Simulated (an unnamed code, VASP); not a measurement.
**Two plane-wave programs on Bi2Se3**

```
Bi Se
1.0
     2.07147    1.19597    9.49563
    -2.07147    1.19597    9.49563
     0.00000   -2.39193    9.49563
Bi Se
2 3
Direct
  0.40081 0.40081 0.40081
  0.59919 0.59919 0.59919
  0.00000 0.00000 0.00000
  0.21062 0.21062 0.21062
  0.78938 0.78938 0.78938
```

Alike in both runs: functional PBE; dispersion D3(BJ); k mesh 12 × 12 × 12; occupations gaussian, width 0.01 eV; no spin polarisation.

The unnamed code relaxed the structure, and its values are those at the end. VASP's run is a single point on that final structure, the one shown.

|  | VASP | unnamed code |
| --- | --- | --- |
| version | VASP 6.6.1 | unnamed code |
| potentials or method | VASP PAW PBE potentials, release 64 (Bi_d, Se) | scalar-relativistic, plane waves, PAW |
| plane-wave cutoff (eV) | 520 | 420 |
| valence electrons in the cell | 48 | 78 |

```tsv
	VASP	unnamed code	unnamed code less VASP
gap on the k mesh at the Fermi level (eV)	0.16	0.17	+0.002
least direct gap on the mesh (eV)	0.16	0.17	+0.002
pressure (GPa)	0.0	0.0	-0.02
rms of the force components (eV/Å)	0.004	0.002	-0.0024
```

VASP's potentials hold 48 valence electrons a cell and the unnamed code's 78, so a difference there can come from the potentials and not from the codes.

Neither program's run includes spin-orbit coupling.

Cost of the runs:

- unnamed code: 225 s of wall time on 4 threads of an Intel Xeon at 2.5 GHz (Skylake/Cascade Lake), started by `dft run input.yaml --threads 4 --pin off --max-ram 10240MiB --backend cpu --events-out ev --progress --plain --runs-dir out`.

Each time is that of a single run on a shared host, so it is rough. The unnamed code's time covers its whole relaxation, of 6 steps. The unnamed code was a development build. These times show the scale of the cost.
